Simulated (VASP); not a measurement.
# PbN2C2S2 in VASP: notebook

The runs below take PbN2C2S2 through single point, with PBE.

Program: VASP 6.6.1. These are calculated values, not measurements. Logs are shortened: lines on timing, memory, paths and dates and some standing lists are left out, and cuts for length are marked.

**1. The cell of the first run**

The cell holds a molecule in a box, 7 atoms: a = 9.030 Å, b = 11.340 Å, c = 17.500 Å, α = 90.00°, β = 90.00°, γ = 90.00°.

**2. Single point, PBE**

The input, INCAR:

```
PREC     = Accurate       # precision mode
ENCUT    = 520            # plane-wave cutoff, eV
EDIFF    = 1E-6           # SCF threshold, eV
ISMEAR   = 0              # smearing method
SIGMA    = 0.01           # smearing width, eV
LREAL    = False          # projectors in reciprocal space
LASPH    = True           # aspherical terms in the spheres
NELM     = 80             # most SCF steps
ALGO     = Normal         # electronic algorithm
ISIF     = 2              # what is computed and relaxed
LWAVE    = False          # write WAVECAR
LCHARG   = True           # write CHGCAR
GGA      = PE             # functional
LELF     = True           # ELF
LVHAR    = True         
NBANDS   = 31             # bands
```

The input, KPOINTS:

```
regular mesh
0
Gamma
  1 1 1
```

The input, POSCAR:

```
PbC2S2N2
1.0
    9.0300000000      0.0000000000      0.0000000000
    0.0000000000     11.3400000000      0.0000000000
    0.0000000000      0.0000000000     17.5000000000
Pb N C S
1 2 2 2
Direct
    0.5015658900      0.6032389800      0.4999142900
    0.4995005500      0.4711384500      0.5910902900
    0.4995005500      0.4711384500      0.4087382900
    0.4990210400      0.4404788400      0.6566880000
    0.4990210400      0.4404788400      0.3431405700
    0.4983388700      0.3968254000      0.7426857100
    0.4983388700      0.3968254000      0.2571428600
```

Potentials or basis: VASP PAW PBE potentials, release 64 (Pb_d, N, C, S).

The run is started by

```
$ cat potpaw_PBE.64/Pb_d/POTCAR potpaw_PBE.64/N/POTCAR potpaw_PBE.64/C/POTCAR potpaw_PBE.64/S/POTCAR > POTCAR
$ mpirun -np 1 vasp_gam > vasp.out
```

OUTCAR:

```text
PREC = Accurate
   ENCUT = 520
   EDIFF = 1E-6
   ISMEAR = 0
   LREAL = False
   LASPH = True
   NELM = 80
   ISIF = 2
   GGA = PE

 ion  position               nearest neighbor table
   1  0.502  0.603  0.500-   2 2.19   3 2.19
   2  0.500  0.471  0.591-   4 1.20   1 2.19
   3  0.500  0.471  0.409-   5 1.20   1 2.19
   4  0.499  0.440  0.657-   2 1.20   6 1.58
   5  0.499  0.440  0.343-   3 1.20   7 1.58
   6  0.498  0.397  0.743-   4 1.58
   7  0.498  0.397  0.257-   5 1.58

  LATTYP: Found a simple orthorhombic cell.
 ALAT       =     9.0300000000
 B/A-ratio  =     1.2558139535
 C/A-ratio  =     1.9379844961

  Lattice vectors:

 A1 = (   9.0300000000,   0.0000000000,   0.0000000000)
 A2 = (   0.0000000000,  11.3400000000,   0.0000000000)
 A3 = (   0.0000000000,   0.0000000000,  17.5000000000)

Analysis of symmetry for initial positions (statically):
=====================================================================
 Subroutine PRICEL returns:
 Original cell was already a primitive cell.

 Routine SETGRP: Setting up the symmetry group for a
 simple orthorhombic supercell.

 Subroutine GETGRP returns: Found  2 space group operations
 (whereof  1 operations were pure point group operations)
 out of a pool of  8 trial point group operations.

The static configuration has the point symmetry C_1 .
 The point group associated with its full space group is C_1h.

Analysis of symmetry for dynamics (positions and initial velocities):
=====================================================================
 Subroutine PRICEL returns:
 Original cell was already a primitive cell.

 Routine SETGRP: Setting up the symmetry group for a
 simple orthorhombic supercell.

 Subroutine GETGRP returns: Found  2 space group operations
 (whereof  1 operations were pure point group operations)
 out of a pool of  8 trial point group operations.

The dynamic configuration has the point symmetry C_1 .
 The point group associated with its full space group is C_1h.

 Subroutine INISYM returns: Found  2 space group operations
 (whereof  1 operations are pure point group operations),
 and found     1 'primitive' translations

----------------------------------------------------------------------------------------

                                     Primitive cell

  volume of cell :    1792.0035

  direct lattice vectors                    reciprocal lattice vectors
     9.030000000  0.000000000  0.000000000     0.110741971  0.000000000  0.000000000
     0.000000000 11.340000000  0.000000000     0.000000000  0.088183422  0.000000000
     0.000000000  0.000000000 17.500000000     0.000000000  0.000000000  0.057142857

  length of vectors
     9.030000000 11.340000000 17.500000000     0.110741971  0.088183422  0.057142857

  position of ions in fractional coordinates (direct lattice)
     0.501565890  0.603238980  0.499914290
     0.499500550  0.471138450  0.591090290
     0.499500550  0.471138450  0.408738290
     0.499021040  0.440478840  0.656688000
     0.499021040  0.440478840  0.343140570
     0.498338870  0.396825400  0.742685710
     0.498338870  0.396825400  0.257142860

  ion indices of the primitive-cell ions
   primitive index   ion index
                 1           1
                 2           2
                 3           3
                 4           4
                 5           5
                 6           6
                 7           7

----------------------------------------------------------------------------------------

 KPOINTS: regular mesh

Automatic generation of k-mesh.
 Grid dimensions read from file:
 generate k-points for:    1    1    1

 Generating k-lattice:

  Cartesian coordinates                     Fractional coordinates (reciprocal lattice)
     0.110741971  0.000000000  0.000000000     1.000000000  0.000000000  0.000000000
     0.000000000  0.088183422  0.000000000     0.000000000  1.000000000  0.000000000
     0.000000000  0.000000000  0.057142857     0.000000000  0.000000000  1.000000000

  Length of vectors
     0.110741971  0.088183422  0.057142857

  Shift w.r.t. Gamma in fractional coordinates (k-lattice)
     0.000000000  0.000000000  0.000000000

 Subroutine IBZKPT returns following result:
 ===========================================

 Found      1 irreducible k-points:

 Following reciprocal coordinates:
            Coordinates               Weight
  0.000000  0.000000  0.000000      1.000000
   k-points           NKPTS =      1   k-points in BZ     NKDIM =      1   number of bands    NBANDS=     31
   number of dos      NEDOS =    301   number of ions     NIONS =      7
   total plane-waves  NPLWV = 823200
   dimension x,y,z NGX =    70 NGY =   84 NGZ =  140
   dimension x,y,z NGXF=   140 NGYF=  168 NGZF=  280
   ions per type =               1   2   2   2
   NGX,Y,Z   is equivalent  to a cutoff of  12.89, 12.31, 13.30 a.u.
   NGXF,Y,Z  is equivalent  to a cutoff of  25.77, 24.63, 26.60 a.u.
 SYSTEM =  unknown system
   PREC   = accura    normal or accurate (medium, high low for compatibility)
   ISTART =      0    job   : 0-new  1-cont  2-samecut
   ICHARG =      2    charge: 1-file 2-atom 10-const
   ISPIN  =      1    spin polarized calculation?
   LNONCOLLINEAR =      F non collinear calculations
   LSORBIT =      F    spin-orbit coupling
   LASPH  =      T    aspherical Exc in radial PAW
   ENCUT  =  520.0 eV  38.22 Ry    6.18 a.u.  16.79 21.08 32.54*2*pi/ulx,y,z
   NELM   =     80;   NELMIN=  2; NELMDL= -5     # of ELM steps
   EDIFF  = 0.1E-05   stopping-criterion for ELM
   LREAL  =      F    real-space projection
   EDIFFG = 0.1E-04   stopping-criterion for IOM
   NSW    =      0    number of steps for IOM
   IBRION =     -1    ionic relax: 0-MD 1-quasi-New 2-CG
   NFREE  =      0    steps in history (QN), initial steepest desc. (CG)
   ISIF   =      2    stress and relaxation
   ISYM   =      2    0-nonsym 1-usesym 2-fastsym
   POTIM  = 0.5000    time-step for ionic-motion
   TEBEG  =    0.0;   TEEND  =   0.0 temperature during run
   PSTRESS=    0.0 pullay stress
   NELECT =      44.0000    total number of electrons
   NUPDOWN=      -1.0000    fix difference up-down
   EMIN   =  10.00;   EMAX   =-10.00  energy-range for DOS
   EFERMI =   0.00;   METHOD = LEGACY
   ISMEAR =     0;   SIGMA  =   0.01  broadening in eV -4-tet -1-fermi 0-gaus
   EFERMI_NEDOS =   21; number of points for ismear=-14 and -15
   IALGO  =     38    algorithm
   IMIX   =      4    mixing-type and parameters
     AMIX     =   0.40;   BMIX     =  1.00
     AMIX_MAG =   1.60;   BMIX_MAG =  1.00
  volume/ion in A,a.u.               =     256.00      1727.58
  Fermi-wavevector in a.u.,A,eV,Ry     =   0.475824  0.899176  3.080471  0.226408
  Thomas-Fermi vector in A             =   1.470879
   LORBIT       =      0    0 simple, 1 ext, 2 COOP (PROOUT), +10 PAW based schemes
   GGA     = PE    functional components
   LHFCALC =     F    Hartree Fock is set to
   AEXX    =    0.0000 exact exchange contribution
   IVDW    =     0    specifies the selected vdW correction
   LEPSILON=     F    determine dielectric tensor
   LRPA    =     F    only Hartree local field effects (RPA)
 non-spin polarized calculation
 Gauss-broadening in eV      SIGMA  =   0.01
  energy-cutoff  :      520.00
  volume of cell :     1792.00
 maximum number of plane-waves:     24138
 NGX is ok and might be reduce to    70
   NGX = 33   NGY = 43   NGZ = 65

 number of electron      44.0000001 magnetization

 Free energy of the ion-electron system (eV)
  ---------------------------------------------------
  ext. energy  EPLUGINS =         0.00000000
  ---------------------------------------------------
  free energy    TOTEN  =       -44.83600015 eV

  energy without entropy =      -44.83600015  energy(sigma->0) =      -44.83600015

 E-fermi :  -5.4063     XC(G=0):  -1.3253

 val. band max:       -5.4811906235   @ k =   0.0000   0.0000   0.0000
 cond. band min:      -3.5951748757   @ k =   0.0000   0.0000   0.0000
 fundamental gap:      1.8860157478
 Fermi energy:        -5.4062898039

 k-point     1 :       0.0000    0.0000    0.0000
  band No.  band energies     occupation
      1     -22.8031      2.00000
      2     -22.7079      2.00000
      3     -22.0139      2.00000
      4     -21.9998      2.00000
      5     -21.9695      2.00000
      6     -21.8069      2.00000
      7     -21.6636      2.00000
      8     -18.4914      2.00000
      9     -18.4338      2.00000
     10     -14.4068      2.00000
     11     -11.2218      2.00000
     12     -10.4796      2.00000
     13      -9.8476      2.00000
     14      -9.1877      2.00000
     15      -9.1451      2.00000
     16      -9.0329      2.00000
     17      -8.9257      2.00000
     18      -8.4696      2.00000
     19      -5.8034      2.00000
     20      -5.6075      2.00000
     21      -5.5344      2.00000
     22      -5.4812      2.00000
     23      -3.5952      0.00000
     24      -1.7249      0.00000
     25      -1.1409      0.00000
     26      -0.4572      0.00000
     27      -0.1751      0.00000
     28      -0.0979      0.00000
     29      -0.0644      0.00000
     30       0.0195      0.00000
     31       0.4988      0.00000

------------------------ aborting loop because EDIFF is reached ----------------------------------------

  FORCE on cell =-STRESS in cart. coord.  units (eV):
  Direction    XX          YY          ZZ          XY          YZ          ZX
  --------------------------------------------------------------------------------------
  -------------------------------------------------------------------------------------
  Total        0.0247921      0.0039067      1.1163231      0.0027076      0.0000000      0.0000000
  in kB        0.0221659      0.0034929      0.9980715      0.0024208      0.0000000      0.0000000
  external PRESSURE =       0.3412434 kB  Pullay stress =       0.0000000 kB

 VOLUME and BASIS-vectors are now :
 -----------------------------------------------------------------------------
  energy-cutoff  :      520.00
  volume of cell :     1792.00
      direct lattice vectors                 reciprocal lattice vectors
     9.030000000  0.000000000  0.000000000     0.110741971  0.000000000  0.000000000
     0.000000000 11.340000000  0.000000000     0.000000000  0.088183422  0.000000000
     0.000000000  0.000000000 17.500000000     0.000000000  0.000000000  0.057142857

 POSITION                                       TOTAL-FORCE (eV/Angst)
 -----------------------------------------------------------------------------------
      4.52914      6.84073      8.74850         0.001200      0.034261      0.000000
      4.51049      5.34271     10.34408         0.001367      0.125750     -0.751865
      4.51049      5.34271      7.15292         0.001367      0.125750      0.751865
      4.50616      4.99503     11.49204        -0.001846     -0.144827      0.777252
      4.50616      4.99503      6.00496        -0.001846     -0.144827     -0.777252
      4.50000      4.50000     12.99700        -0.000121      0.001947     -0.077678
      4.50000      4.50000      4.50000        -0.000121      0.001947      0.077678
 -----------------------------------------------------------------------------------
    total drift:                                0.000228     -0.000936      0.000095

  FREE ENERGIE OF THE ION-ELECTRON SYSTEM (eV)
  ---------------------------------------------------
  free  energy   TOTEN  =       -44.8360001550 eV

  energy  without entropy=      -44.8360001550  energy(sigma->0) =      -44.83600015
```

Run time: 3.4 min. Hardware: 1 thread of AMD EPYC 7R13 (Zen 3), shared host; peak memory 1.4 GiB.

Results:

```
Free energy                     : -44.8360 eV
Largest force                   : 0.791 eV/Å
Gap between the frontier levels : 1.89 eV
```

Forces in eV/Å, atoms in the order of the input:
```
Pb   0.001  0.034  0.000
N    0.001  0.126 -0.752
N    0.001  0.126  0.752
C   -0.002 -0.145  0.777
C   -0.002 -0.145 -0.777
S    0.000  0.002 -0.078
S    0.000  0.002  0.078
```

Caveat: spin-orbit coupling is left out, which moves the levels of the heavy elements.

**3. Single point, PBE, non-collinear spin, zero start, spin-orbit coupling**

The input, INCAR:

```
ALGO = Normal ; EDIFF = 1E-7
ENCUT = 520 ; GGA = PE
GGA_COMPAT = F ; ISIF = 2
ISMEAR = 0 ; LASPH = T
LCHARG = F ; LNONCOLLINEAR = T
LORBIT = 11 ; LORBMOM = T
LREAL = F ; LSORBIT = T
LWAVE = F ; MAGMOM = 0 0 0 0 0 0 0 0 0 0 0 0 0 0 0 0 0 0 0 0 0
NBANDS = 61 ; NELM = 150
PREC = Accurate ; SIGMA = 0.01
```

The input, KPOINTS:

```
k-points
0
Gamma
  1 1 1
```

POSCAR is that of step 2.

Potentials or basis: VASP PAW PBE potentials, release 64 (Pb_d, N, C, S).

The run is started by

```
$ cat potpaw_PBE.64/Pb_d/POTCAR potpaw_PBE.64/N/POTCAR potpaw_PBE.64/C/POTCAR potpaw_PBE.64/S/POTCAR > POTCAR
$ mpirun -np 1 vasp_ncl > vasp.out
```

Run time: 22 min. Hardware: 1 thread of AMD EPYC 7R13 (Zen 3), shared host; peak memory 4.5 GiB.

It converged, with:

| Item | Value |
| --- | --- |
| Free energy | -45.2270 eV |
| Largest force | 0.794 eV/Å |
| Net moment | 0.00 μB per cell |
| Valence electrons inside the program's atomic spheres | Pb 11.88; N 3.88; C 2.62; S 3.76 |

Forces in eV/Å, atoms in the order of the input:
```
Pb   0.001  0.011  0.000
N    0.001  0.108 -0.786
N    0.001  0.108  0.786
C   -0.001 -0.112  0.771
C   -0.001 -0.112 -0.771
S    0.000 -0.001 -0.080
S    0.000 -0.001  0.080
```

Moments on the atoms (μB; x, y, z):
```
Pb  0.00 0.00 0.00
N   0.00 0.00 0.00
N   0.00 0.00 0.00
C   0.00 0.00 0.00
C   0.00 0.00 0.00
S   0.00 0.00 0.00
S   0.00 0.00 0.00
```
